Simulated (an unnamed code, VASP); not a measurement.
## HfN: VASP beside the unnamed code

```
Hf N
1.0
     0.00000    2.26287    2.26287
     2.26287    0.00000    2.26287
     2.26287    2.26287    0.00000
Hf N
1 1
Cartesian
  0.0000 0.0000 0.0000
  2.2629 2.2629 2.2629
```

Alike in both runs: functional r2SCAN; k mesh 18 × 18 × 18; occupations fermi-dirac, width 0.08 eV; no spin polarisation.

The unnamed code relaxed the structure, and its values are those at the end. VASP's run is a single point on that final structure, the one shown.

|  | VASP | unnamed code |
| --- | --- | --- |
| version | VASP 6.6.1 | unnamed code |
| potentials or method | VASP PAW PBE potentials, release 64 (Hf_pv, N) | PAW with the unnamed code's default frozen-core files, scalar-relativistic |
| plane-wave cutoff (eV) | 520 | 500 |
| valence electrons in the cell | 15 | 31 |

The unnamed code gave:

| Quantity | Value |
| --- | --- |
| pressure (GPa) | 0.0 |

Q: Which values does VASP return?

A: Pressure (GPa): -2.7.

VASP's potentials were made for PBE, not for r2SCAN. VASP's potentials hold 15 valence electrons a cell and the unnamed code's 31, so a difference there can come from the potentials and not from the codes.

Spin-orbit coupling is off throughout.

How long it took:

|  | VASP | unnamed code |
| --- | --- | --- |
| wall time | not given | 35 s |
| run on | 1 core | 1 thread |
| processor | Intel Xeon 8259CL | Arm Neoverse V2 |
| launch command | `mpirun -np 1 vasp_std > vasp.out` | `dft run input.yaml --threads 1 --pin off --max-ram 2560MiB --backend cpu --events-out ev --progress --plain --runs-dir out` |

Each time is that of a single run on a host shared with other jobs, which can slow it. The unnamed code's time covers its whole relaxation, of 4 steps. The unnamed code was a development build.
